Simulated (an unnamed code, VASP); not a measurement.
ZnSnP2 in VASP and in the unnamed code

POSCAR

```
ZnSnP2
1.0
   -2.7966696052      2.7966696052      5.6063576358
    2.7966696052     -2.7966696052      5.6063576358
    2.7966696052      2.7966696052     -5.6063576358
Zn Sn P
2 2 4
Direct
    0.7500000000      0.2500000000      0.5000000000
    0.0000000000      0.0000000000      0.0000000000
    0.2500000000      0.7500000000      0.5000000000
    0.5000000000      0.5000000000      0.0000000000
    0.3750000000      0.3532624373      0.4782624373
    0.6467375627      0.1250000000      0.0217375627
    0.1032624373      0.6250000000      0.9782624373
    0.8750000000      0.8967375627      0.5217375627
```

INCAR.step1

```
SYSTEM = ZnSnP2
PREC     = Accurate       ! precision mode
ENCUT    = 550            ! plane-wave cutoff, eV
ISMEAR   = 0              ! smearing method
SIGMA    = 0.01           ! smearing width, eV
LREAL    = .False.        ! projectors in reciprocal space
LASPH    = .True.         ! aspherical terms in the spheres
NELM     = 120            ! most SCF steps
NBANDS   = 46             ! bands
GGA      = PE             ! functional
ALGO     = Normal         ! electronic algorithm
EDIFF    = 1E-5           ! SCF threshold, eV
LWAVE    = .True.         ! write WAVECAR
LCHARG   = .False.        ! write CHGCAR
GGA_COMPAT= .False.
```

INCAR.step2

```
SYSTEM = ZnSnP2
PREC     = Accurate       ! precision mode
ENCUT    = 550            ! plane-wave cutoff, eV
EDIFF    = 1E-6           ! SCF threshold, eV
ISMEAR   = 0              ! smearing method
SIGMA    = 0.01           ! smearing width, eV
LREAL    = .False.        ! projectors in reciprocal space
LASPH    = .True.         ! aspherical terms in the spheres
NELM     = 120            ! most SCF steps
ALGO     = Normal         ! electronic algorithm
ISIF     = 2              ! what is computed and relaxed
LWAVE    = .False.        ! write WAVECAR
LCHARG   = .False.        ! write CHGCAR
METAGGA  = R2SCAN         ! meta-GGA
LMIXTAU  = .True.       
NBANDS   = 46             ! bands
ISTART   = 1            
GGA_COMPAT= .False.
```

File KPOINTS:

```
regular mesh
0
Gamma
  6 6 6
  0 0 0
```

Input for the unnamed code:

```yaml
crystal:
  lattice:
    - [-2.7966696052, 2.7966696052, 5.6063576358]
    - [2.7966696052, -2.7966696052, 5.6063576358]
    - [2.7966696052, 2.7966696052, -5.6063576358]
  atoms:
    - { symbol: Zn, position: [0.75, 0.25, 0.5] }
    - { symbol: Zn, position: [0.0, 0.0, 0.0] }
    - { symbol: Sn, position: [0.25, 0.75, 0.5] }
    - { symbol: Sn, position: [0.5, 0.5, 0.0] }
    - { symbol: P, position: [0.375, 0.3532624373, 0.4782624373] }
    - { symbol: P, position: [0.6467375627, 0.125, 0.0217375627] }
    - { symbol: P, position: [0.1032624373, 0.625, 0.9782624373] }
    - { symbol: P, position: [0.875, 0.8967375627, 0.5217375627] }
kpoints:
  mp_grid: { grid: [6, 6, 6] }
hamiltonian:
  xc: r2scan
scf:
  occupations: { method: fixed }
  n_extra_bands: 6
output:
  forces: true
  stress: true
  eigenvalues: true
```

Alike in both runs: task single point; functional r2SCAN; k mesh 6 × 6 × 6; no spin polarisation.

|  | VASP | unnamed code |
| --- | --- | --- |
| version | VASP 6.6.1 | unnamed code |
| potentials or method | VASP PAW PBE potentials, release 64 (Zn, Sn_d, P) | plane waves, PAW |
| plane-wave cutoff (eV) | 550 | 500 |
| occupations | gaussian, width 0.01 eV | fixed |
| valence electrons in the cell | 72 | 72 |

|  | VASP | unnamed code | unnamed code less VASP |
| --- | --- | --- | --- |
| gap on the k mesh at the Fermi level (eV) | 1.43 | 1.43 | -0.005 |
| pressure (GPa) | 2.4 | 2.5 | +0.10 |
| rms of the force components (eV/Å) | 0.024 | 0.032 | +0.0080 |

VASP's potentials were made for PBE, not for r2SCAN. Atom by atom the forces differ by 0.008 eV/Å (rms over components).

Cost of the runs:

- unnamed code: 28 s of wall time on 2 threads of an Arm Neoverse V1, started by `dft run input.yaml --threads 2 --pin off --max-ram 3686MiB --backend cpu --events-out ev --progress --plain --runs-dir out`.

Each time is that of a single run on a shared host, so it is rough. A time includes anything else that the run computed. The unnamed code was a development build. These times show the scale of the cost.
